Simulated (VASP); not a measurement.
A run of VASP 6.6.1:

File INCAR:

```
PREC     = Accurate       # precision mode
ENCUT    = 910            # plane-wave cutoff, eV
EDIFF    = 1E-6           # SCF threshold, eV
ISMEAR   = -1             # smearing method
SIGMA    = 0.05           # smearing width, eV
LREAL    = F              # projectors in reciprocal space
LASPH    = T              # aspherical terms in the spheres
NELM     = 120            # most SCF steps
ALGO     = Normal         # electronic algorithm
ISIF     = 2              # what is computed and relaxed
LWAVE    = F              # write WAVECAR
LCHARG   = F              # write CHGCAR
GGA      = PE             # functional
IVDW     = 12             # dispersion correction
NBANDS   = 36             # bands
GGA_COMPAT= F
```

The input KPOINTS:

```
Automatic mesh
0
Gamma
  1 1 1
```

The input POSCAR:

```
HF
1.0
    5.6836090000      0.0000000000      0.0000000000
    0.0000000000      5.6836090000      0.0000000000
    0.0000000000      0.0000000000      5.6836090000
F H
6 6
Direct
    0.5476449911      0.1547432274      0.6508364668
    0.3387812216      0.8457302394      0.3885735278
    1.0810208795      0.6889460552      0.6595105328
   -0.0206207007      0.2807723051      0.4336857092
    0.1605493974      0.8881152803      1.0024264512
    0.3870779992      0.4883340849      1.0508463900
    0.4215103467      0.1321167589      0.5424370325
    0.2984547318      0.8508854145      0.2259655793
    1.1953672394      0.7431545696      0.5388653583
    0.0109965341      0.4340903817      0.4837243378
    0.1320639755      0.7983659678      0.8636765830
    0.4756484832      0.3937111086      0.9386817425
```

Potentials or basis: VASP PAW PBE potentials, release 64 (F_h, H_h).

Run with:

```sh
$ cat potpaw_PBE.64/F_h/POTCAR potpaw_PBE.64/H_h/POTCAR > POTCAR
$ mpirun -np 1 vasp_gam > vasp.out
```

Hardware: 1 thread of Intel(R) Xeon(R) Platinum 8375C CPU @ 2.90GHz (Ice Lake), on a shared host.

Estimate the wall time of this run.

It took 27 s on 1 thread of Intel(R) Xeon(R) Platinum 8375C CPU @ 2.90GHz (Ice Lake), with other jobs on the host, peak memory 0.36 GiB. Counts: scf iterations 15, k points 1.
